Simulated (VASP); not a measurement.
Wanted: the native input for a VASP 6.6.1 run.

| Property | Result |
| --- | --- |
| Task | single point |
| Functional | PBEsol |
| Potentials or basis | VASP PAW PBE potentials, release 64 (Ti_sv, Co) |
| Cutoff | 520 eV |
| k mesh | 12 × 12 × 12 |
| Occupations | gaussian, width 0.15 eV |
| Spin | no spin polarisation |
| Dipole correction | no |
| Further INCAR settings | ALGO = Fast; EDIFF = 1e-06; NBANDS = 28 |

The structure of TiCo3 lies in POSCAR:

```
TiCo3
1.0
    3.8004616244      0.0000000000      0.0000000000
    0.0000000000      3.8004616244      0.0000000000
    0.0000000000      0.0000000000      3.8004616244
Ti Co
1 3
Direct
    0.0000000000      0.0000000000      0.0000000000
    0.0000000000      0.5000000000      0.5000000000
    0.5000000000      0.0000000000      0.5000000000
    0.5000000000      0.5000000000      0.0000000000
```

One way to write it, as run:

INCAR

```
  PREC = Accurate
  ENCUT = 520
  EDIFF = 1E-6
  ISMEAR = 0
  SIGMA = 0.15
  LREAL = False
  LASPH = True
  NELM = 80
  ALGO = Fast
  ISIF = 2
  LWAVE = False
  LCHARG = True
  GGA = PS
  LELF = True
  LVHAR = True
  NBANDS = 28
```

KPOINTS

```
regular mesh
0
Gamma
  12 12 12
```

Potentials or basis: VASP PAW PBE potentials, release 64 (Ti_sv, Co).

Run with:

```console
$ cat potpaw_PBE.64/Ti_sv/POTCAR potpaw_PBE.64/Co/POTCAR > POTCAR
$ mpirun -np 1 vasp_std > vasp.out
```

It gave:

```
Pressure               : -32.7 GPa
Band gap on the k mesh : zero (an odd number of electrons rules out a gap without spin polarisation)
```

Caveat: the cell stands under tension; the PAW data sets were made with another functional, which shifts forces and pressure a little; the run has no spin polarisation.

Run time: 3.4 min on 1 thread of Intel(R) Xeon(R) Platinum 8259CL CPU @ 2.50GHz (Skylake/Cascade Lake) (shared host), peak memory 0.24 GiB.
